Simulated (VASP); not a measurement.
# HC12 (a cell with a defect) in VASP: notebook

The runs below take HC12 (a cell with a defect) through single point, with PBE.

All numbers are computed with VASP 6.6.1; they aren't measurements. Logs are shortened: lines on timing, memory, paths and dates and some standing lists are left out, and cuts for length are marked.

## Step 1: The cell of the first run

The cell holds a defect, 13 atoms: a = 4.374 Å, b = 4.374 Å, c = 4.374 Å, α = 80.41°, β = 70.53°, γ = 60.00°.

## Step 2: Single point, PBE

INCAR reads:

```
SYSTEM = HC12
  ALGO = Normal
  EDIFF = 1E-6
  ENCUT = 520
  GGA = PE
  ISIF = 2
  ISMEAR = 0
  LASPH = .True.
  LCHARG = .False.
  LREAL = .False.
  LWAVE = .False.
  NBANDS = 36
  NELECT = 48.0
  NELM = 80
  PREC = Accurate
  SIGMA = 0.05
```

KPOINTS reads:

```
k-points
0
Gamma
  6 6 6
  0 0 0
```

POSCAR reads:

```
HC12
1.0
   -3.5715485858     -1.7857742929     -1.7857742929
   -1.7857742929     -3.5715485858      1.7857742929
   -3.5715485858      1.7857742929      1.7857742929
C H
12 1
Direct
    0.9166666667      0.6666666667      0.2500000000
    0.5833333333      0.3333333333      0.2500000000
    0.2500000000      0.0000000000      0.2500000000
    0.0833333333      0.3333333333      0.7500000000
    0.7500000000      0.0000000000      0.7500000000
    0.4166666667      0.6666666667      0.7500000000
    0.5416666667      0.6666666667      0.3750000000
    0.2083333333      0.3333333333      0.3750000000
    0.8750000000      0.0000000000      0.3750000000
    0.7083333333      0.3333333333      0.8750000000
    0.3750000000      0.0000000000      0.8750000000
    0.0416666667      0.6666666667      0.8750000000
    0.7291666667      0.7916666667     -0.0625000000
```

Potentials or basis: VASP PAW PBE potentials, release 64 (C, H).

Command:

```
> cat potpaw_PBE.64/C/POTCAR potpaw_PBE.64/H/POTCAR > POTCAR
> mpirun -np 1 vasp_std > vasp.out
```

OUTCAR:

```text
SYSTEM = HC12
   EDIFF = 1E-6
   ENCUT = 520
   GGA = PE
   ISIF = 2
   ISMEAR = 0
   LASPH = .True.
   LREAL = .False.
   NELECT = 48.0
   NELM = 80
   PREC = Accurate

 ion  position               nearest neighbor table
   1  0.917  0.667  0.250-   9 1.55   7 1.55  12 1.55   8 1.55
   2  0.583  0.333  0.250-   8 1.55  10 1.55   9 1.55   7 1.55
   3  0.250  0.000  0.250-   8 1.55   9 1.55  11 1.55   7 1.55
   4  0.083  0.333  0.750-   8 1.55  10 1.55  11 1.55  12 1.55
   5  0.750  0.000  0.750-  13 1.14  10 1.55  11 1.55   9 1.55  12 1.55
   6  0.417  0.667  0.750-  11 1.55   7 1.55  12 1.55  10 1.55
   7  0.542  0.667  0.375-   1 1.55   6 1.55   3 1.55   2 1.55
   8  0.208  0.333  0.375-   3 1.55   2 1.55   4 1.55   1 1.55
   9  0.875  0.000  0.375-   1 1.55   3 1.55   5 1.55   2 1.55
  10  0.708  0.333  0.875-   5 1.55   4 1.55   2 1.55   6 1.55
  11  0.375  0.000  0.875-  13 1.45   6 1.55   3 1.55   5 1.55   4 1.55
  12  0.042  0.667  0.875-  13 1.14   6 1.55   1 1.55   5 1.55   4 1.55
  13  0.729  0.792  0.938-   5 1.14  12 1.14  11 1.45

  LATTYP: Found a base centered monoclinic cell.
 ALAT       =     4.3742358134
 B/A-ratio  =     1.7320508076
 C/A-ratio  =     1.0000000000
 COS(beta)  =    -0.3333333333

  Lattice vectors:

 A1 = (   1.7857742929,  -1.7857742929,   3.5715485858)
 A2 = (   1.7857742929,   3.5715485858,  -1.7857742929)
 A3 = (  -3.5715485858,   1.7857742929,   1.7857742929)

Analysis of symmetry for initial positions (statically):
=====================================================================
 Subroutine PRICEL returns:
 Original cell was already a primitive cell.

 Routine SETGRP: Setting up the symmetry group for a
 base centered monoclinic supercell.

 Subroutine GETGRP returns: Found  1 space group operations
 (whereof  1 operations were pure point group operations)
 out of a pool of  4 trial point group operations.

The static configuration has the point symmetry C_1 .

Analysis of symmetry for dynamics (positions and initial velocities):
=====================================================================
 Subroutine PRICEL returns:
 Original cell was already a primitive cell.

 Routine SETGRP: Setting up the symmetry group for a
 base centered monoclinic supercell.

 Subroutine GETGRP returns: Found  1 space group operations
 (whereof  1 operations were pure point group operations)
 out of a pool of  4 trial point group operations.

The dynamic configuration has the point symmetry C_1 .

 Subroutine INISYM returns: Found  1 space group operations
 (whereof  1 operations are pure point group operations),
 and found     1 'primitive' translations

----------------------------------------------------------------------------------------

                                     Primitive cell

  volume of cell :      68.3378

  direct lattice vectors                    reciprocal lattice vectors
    -3.571548586 -1.785774293 -1.785774293    -0.139995296 -0.046665099 -0.233325493
    -1.785774293 -3.571548586  1.785774293     0.000000000 -0.186660394  0.186660394
    -3.571548586  1.785774293  1.785774293    -0.139995296  0.139995296  0.139995296

  length of vectors
     4.374235813  4.374235813  4.374235813     0.276074446  0.263977661  0.242478965

  position of ions in fractional coordinates (direct lattice)
     0.916666667  0.666666667  0.250000000
     0.583333333  0.333333333  0.250000000
     0.250000000  0.000000000  0.250000000
     0.083333333  0.333333333  0.750000000
     0.750000000  0.000000000  0.750000000
     0.416666667  0.666666667  0.750000000
     0.541666667  0.666666667  0.375000000
     0.208333333  0.333333333  0.375000000
     0.875000000  0.000000000  0.375000000
     0.708333333  0.333333333  0.875000000
     0.375000000  0.000000000  0.875000000
     0.041666667  0.666666667  0.875000000
     0.729166667  0.791666667  0.937500000

  ion indices of the primitive-cell ions
   primitive index   ion index
                 1           1
                 2           2
                 3           3
                 4           4
                 5           5
                 6           6
                 7           7
                 8           8
                 9           9
                10          10
                11          11
                12          12
                13          13

----------------------------------------------------------------------------------------

 KPOINTS: k-points

Automatic generation of k-mesh.
 Grid dimensions read from file:
 generate k-points for:    6    6    6

 Generating k-lattice:

  Cartesian coordinates                     Fractional coordinates (reciprocal lattice)
    -0.023332549 -0.007777516 -0.038887582     0.166666667 -0.000000000 -0.000000000
     0.000000000 -0.031110066  0.031110066     0.000000000  0.166666667  0.000000000
    -0.023332549  0.023332549  0.023332549     0.000000000  0.000000000  0.166666667

  Length of vectors
     0.046012408  0.043996277  0.040413161

  Shift w.r.t. Gamma in fractional coordinates (k-lattice)
     0.000000000  0.000000000  0.000000000

 Subroutine IBZKPT returns following result:
 ===========================================

 Found    112 irreducible k-points:

 Following reciprocal coordinates:
            Coordinates               Weight
  0.000000  0.000000  0.000000      1.000000
  0.166667  0.000000 -0.000000      2.000000
 -0.166667 -0.166667  0.000000      2.000000
  0.333333  0.000000 -0.000000      2.000000
 -0.333333 -0.333333  0.000000      2.000000
  0.500000  0.000000 -0.000000      1.000000
[... 16 lines left out ...]
 -0.166667 -0.166667 -0.166667      2.000000
  0.333333  0.000000  0.166667      2.000000
 [... further k-points ...]
   k-points           NKPTS =    112   k-points in BZ     NKDIM =    112   number of bands    NBANDS=     36
   number of dos      NEDOS =    301   number of ions     NIONS =     13
   total plane-waves  NPLWV =  46656
   dimension x,y,z NGX =    36 NGY =   36 NGZ =   36
   dimension x,y,z NGXF=    72 NGYF=   72 NGZF=   72
   ions per type =              12   1
   NGX,Y,Z   is equivalent  to a cutoff of  13.68, 13.68, 13.68 a.u.
   NGXF,Y,Z  is equivalent  to a cutoff of  27.36, 27.36, 27.36 a.u.
 SYSTEM =  HC12
   PREC   = accura    normal or accurate (medium, high low for compatibility)
   ISTART =      0    job   : 0-new  1-cont  2-samecut
   ICHARG =      2    charge: 1-file 2-atom 10-const
   ISPIN  =      1    spin polarized calculation?
   LNONCOLLINEAR =      F non collinear calculations
   LSORBIT =      F    spin-orbit coupling
   LASPH  =      T    aspherical Exc in radial PAW
   ENCUT  =  520.0 eV  38.22 Ry    6.18 a.u.   8.13  8.13  8.13*2*pi/ulx,y,z
   NELM   =     80;   NELMIN=  2; NELMDL= -5     # of ELM steps
   EDIFF  = 0.1E-05   stopping-criterion for ELM
   LREAL  =      F    real-space projection
   EDIFFG = 0.1E-04   stopping-criterion for IOM
   NSW    =      0    number of steps for IOM
   IBRION =     -1    ionic relax: 0-MD 1-quasi-New 2-CG
   NFREE  =      0    steps in history (QN), initial steepest desc. (CG)
   ISIF   =      2    stress and relaxation
   ISYM   =      2    0-nonsym 1-usesym 2-fastsym
   POTIM  = 0.5000    time-step for ionic-motion
   TEBEG  =    0.0;   TEEND  =   0.0 temperature during run
   PSTRESS=    0.0 pullay stress
   NELECT =      48.0000    total number of electrons
   NUPDOWN=      -1.0000    fix difference up-down
   EMIN   =  10.00;   EMAX   =-10.00  energy-range for DOS
   EFERMI =   0.00;   METHOD = LEGACY
   ISMEAR =     0;   SIGMA  =   0.05  broadening in eV -4-tet -1-fermi 0-gaus
   EFERMI_NEDOS =   21; number of points for ismear=-14 and -15
   IALGO  =     38    algorithm
   IMIX   =      4    mixing-type and parameters
     AMIX     =   0.40;   BMIX     =  1.00
     AMIX_MAG =   1.60;   BMIX_MAG =  1.00
  volume/ion in A,a.u.               =       5.26        35.47
  Fermi-wavevector in a.u.,A,eV,Ry     =   1.455241  2.750007 28.813417  2.117726
  Thomas-Fermi vector in A             =   2.572298
   LORBIT       =      0    0 simple, 1 ext, 2 COOP (PROOUT), +10 PAW based schemes
   GGA     = PE    functional components
   LHFCALC =     F    Hartree Fock is set to
   AEXX    =    0.0000 exact exchange contribution
   IVDW    =     0    specifies the selected vdW correction
   LEPSILON=     F    determine dielectric tensor
   LRPA    =     F    only Hartree local field effects (RPA)
 non-spin polarized calculation
 Gauss-broadening in eV      SIGMA  =   0.05
  energy-cutoff  :      520.00
  volume of cell :       68.34
 maximum number of plane-waves:      1862
 NGX is ok and might be reduce to    36

 number of electron      48.0000003 magnetization

 Free energy of the ion-electron system (eV)
  ---------------------------------------------------
  ext. energy  EPLUGINS =         0.00000000
  ---------------------------------------------------
  free energy    TOTEN  =      -118.42680959 eV

  energy without entropy =     -118.42680959  energy(sigma->0) =     -118.42680959

 E-fermi :  10.1003     XC(G=0): -13.2380

 val. band max:        9.8589706754   @ k =   0.0000   0.0000   0.0000
 cond. band min:      12.6965407691   @ k =  -0.3333   0.3333   0.3333
 fundamental gap:      2.8375700937
 Fermi energy:        10.1002658372

 k-point     1 :       0.0000    0.0000    0.0000
  band No.  band energies     occupation
      1     -12.3727      2.00000
      2      -7.1685      2.00000
      3      -5.2005      2.00000
      4      -4.4892      2.00000
      5      -4.1224      2.00000
      6      -3.8758      2.00000
[... 28 lines left out ...]
     35      19.4333      0.00000
     36      19.9669      0.00000
[... 866 lines left out ...]
      6      -4.7198      2.00000
[... 28 lines left out ...]
     35      19.0648      0.00000
     36      20.0142      0.00000

 [... further k-points ...]

------------------------ aborting loop because EDIFF is reached ----------------------------------------

  FORCE on cell =-STRESS in cart. coord.  units (eV):
  Direction    XX          YY          ZZ          XY          YZ          ZX
  --------------------------------------------------------------------------------------
  -------------------------------------------------------------------------------------
  Total       -6.7969271     -7.1114839     -6.4165294     -0.9338150     -0.0713214      2.5707423
  in kB     -159.3537352   -166.7285087   -150.4353226    -21.8932627     -1.6721291     60.2709696
  external PRESSURE =    -158.8391888 kB  Pullay stress =       0.0000000 kB

 VOLUME and BASIS-vectors are now :
 -----------------------------------------------------------------------------
  energy-cutoff  :      520.00
  volume of cell :       68.34
      direct lattice vectors                 reciprocal lattice vectors
    -3.571548586 -1.785774293 -1.785774293    -0.139995296 -0.046665099 -0.233325493
    -1.785774293 -3.571548586  1.785774293     0.000000000 -0.186660394  0.186660394
    -3.571548586  1.785774293  1.785774293    -0.139995296  0.139995296  0.139995296

 POSITION                                       TOTAL-FORCE (eV/Angst)
 -----------------------------------------------------------------------------------
     -5.35732     -3.57155     -0.00000        -1.254595      0.854356      0.413522
     -3.57155     -1.78577     -0.00000        -0.216016      0.298445      0.345845
     -1.78577      0.00000      0.00000        -0.305477      0.410547      0.708446
     -3.57155      0.00000      1.78577         0.478376     -0.180776     -0.740787
     -5.35732      0.00000      0.00000         1.407959     -4.891114      0.705906
     -5.35732     -1.78577      1.78577         0.329822     -0.681605     -0.262872
     -4.46444     -2.67866      0.89289         0.096466      0.387028      0.158152
     -2.67866     -0.89289      0.89289         0.117408     -0.240269     -0.238764
     -4.46444     -0.89289     -0.89289         0.423261      0.019418     -0.660740
     -6.25021     -0.89289      0.89289        -0.334481      0.806054      0.178230
     -4.46444      0.89289      0.89289         1.695928      0.646879      1.741669
     -4.46444     -0.89289      2.67866        -3.049700      0.925875     -3.911880
     -7.36632     -2.45544      1.78577         0.611047      1.645162      1.563273
 -----------------------------------------------------------------------------------
    total drift:                                0.000033      0.000050     -0.000008

  FREE ENERGIE OF THE ION-ELECTRON SYSTEM (eV)
  ---------------------------------------------------
  free  energy   TOTEN  =      -118.4268095950 eV

  energy  without entropy=     -118.4268095950  energy(sigma->0) =     -118.42680959
```

Run time: 6.9 min. Hardware: 1 thread of Intel Xeon 8259CL, shared host; peak memory 0.32 GiB.

What came out:

```
Free energy   : -118.4268 eV
Largest force : 5.138 eV/Å
```

Forces in eV/Å, atoms in the order of the input:
```
C   -1.255  0.854  0.414
C   -0.216  0.298  0.346
C   -0.305  0.411  0.708
C    0.478 -0.181 -0.741
C    1.408 -4.891  0.706
C    0.330 -0.682 -0.263
C    0.096  0.387  0.158
C    0.117 -0.240 -0.239
C    0.423  0.019 -0.661
C   -0.334  0.806  0.178
C    1.696  0.647  1.742
C   -3.050  0.926 -3.912
H    0.611  1.645  1.563
```

Caveat: the cell carries a net charge on a neutralising background, which shifts energy and pressure; the cell is charged against a uniform background, so pressure and absolute levels hang on convention.

## Step 3: Single point, PBE

INCAR reads:

```
SYSTEM = HC12
ALGO     = Normal         ! electronic algorithm
EDIFF    = 1E-6           ! SCF threshold, eV
ENCUT    = 520            ! plane-wave cutoff, eV
GGA      = PE             ! functional
ISIF     = 2              ! what is computed and relaxed
ISMEAR   = 0              ! smearing method
LASPH    = .TRUE.         ! aspherical terms in the spheres
LCHARG   = .TRUE.         ! write CHGCAR
LELF     = .TRUE.         ! ELF
LREAL    = .FALSE.        ! projectors in reciprocal space
LVHAR    = .TRUE.       
LWAVE    = .FALSE.        ! write WAVECAR
NBANDS   = 36             ! bands
NELECT   = 48.0         
NELM     = 60             ! most SCF steps
PREC     = Accurate       ! precision mode
SIGMA    = 0.05           ! smearing width, eV
```

KPOINTS reads:

```
k-points
0
G
  6 6 6
  0 0 0
```

Changes to POSCAR since step 2:

```diff
@@ -20,2 +20,2 @@
     0.0416666667      0.6666666667      0.8750000000
-    0.7291666667      0.7916666667     -0.0625000000
+    0.6041666667      0.5416666667      0.0625000000
```

Potentials or basis: VASP PAW PBE potentials, release 64 (C, H).

Command:

```
> cat potpaw_PBE.64/C/POTCAR potpaw_PBE.64/H/POTCAR > POTCAR
> mpirun -np 1 vasp_std > vasp.out
```

Run time: 7.4 min. Hardware: 1 thread of Intel Xeon 8259CL, shared host; peak memory 0.32 GiB.

The run converged. Its results:

| Quantity | Value |
| --- | --- |
| Free energy | -118.4644 eV |
| Largest force | 5.159 eV/Å |

Forces on the atoms (eV/Å):
```
C   -0.146 -0.103  0.016
C   -1.306  4.825  0.937
C   -0.006 -0.200  0.426
C   -0.391 -0.387 -0.688
C    0.281  0.444  0.183
C    1.266 -0.389  0.295
C   -1.962 -0.488  1.426
C    0.417 -0.062  0.202
C   -0.389 -0.422 -0.297
C    2.995 -0.946 -4.093
C    0.142 -0.478  0.186
C   -0.186 -0.197 -0.076
H   -0.715 -1.597  1.482
```

Levels at points of the mesh, in eV from the Fermi level:
```csv
k point,band 21,band 22,band 23,band 24,band 25,band 26,band 27,band 28
"(0.00, 0.00, 0.00)",-3.11,-0.51,-0.42,-0.31,4.00,4.97,5.15,5.61
"(0.50, 0.00, 0.00)",-4.64,-4.33,-2.81,-2.16,4.51,5.75,5.92,6.50
"(0.50, 0.50, 0.00)",-4.65,-4.34,-2.72,-2.14,4.52,5.59,5.81,6.58
"(0.00, 0.50, 0.00)",-3.28,-3.14,-1.98,-1.53,3.56,4.29,6.23,6.92
"(0.00, 0.00, 0.50)",-2.52,-2.12,-2.03,-2.00,4.07,6.33,6.86,6.96
"(0.50, 0.00, 0.50)",-3.92,-3.73,-3.14,-3.05,2.78,4.41,5.18,5.73
"(0.50, 0.50, 0.50)",-3.82,-3.77,-3.15,-3.06,3.18,4.31,5.32,5.69
"(0.00, 0.50, 0.50)",-4.41,-4.34,-4.19,-4.08,3.50,5.59,5.70,5.88
```

Caveat: the cell carries a net charge on a neutralising background, which shifts energy and pressure; the cell is charged against a uniform background, so pressure and absolute levels hang on convention.
